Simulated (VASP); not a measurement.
SiRu:

```
Ru Si
1.0
     2.87671    0.00000    0.00000
     0.00000    2.87671    0.00000
     0.00000    0.00000    2.87671
Ru Si
1 1
Direct
  0.00000 0.00000 0.00000
  0.50000 0.50000 0.50000
```

This cell differs from its parent crystal: volume scaled by 0.96.

Base run:

```yaml
Program: VASP 6.6.1
Functional: LDA
Potentials_or_basis: VASP PAW LDA potentials, release 64 (Ru_pv, Si)
Cutoff: 500 eV
k_mesh: 9 × 9 × 9
Occupations: fermi-dirac, width 0.05 eV
Spin: no spin polarisation
```

Its results: band gap on the k mesh zero (band 9 reaches 14.30 eV, above the bottom of band 10 at 14.01 eV); pressure 6.5 GPa.

The run is repeated on the same cell with these changes: functional from LDA to PBE; potentials or basis from VASP PAW LDA potentials, release 64 (Ru_pv, Si) to VASP PAW PBE potentials, release 64 (Ru_pv, Si). What comes out?

Band gap on the k mesh zero (band 9 reaches 14.40 eV, above the bottom of band 10 at 14.11 eV); pressure 18.5 GPa.

Wall times with 2 atoms in the input: PBE single point, 5.2 s on one MPI rank of Intel Xeon 6975P-C (Granite Rapids); LDA single point, 14 s on one MPI rank of AMD EPYC 7R43 (Zen 3). The times give a sense of scale, and aren't a controlled comparison. The hosts were shared with other jobs.
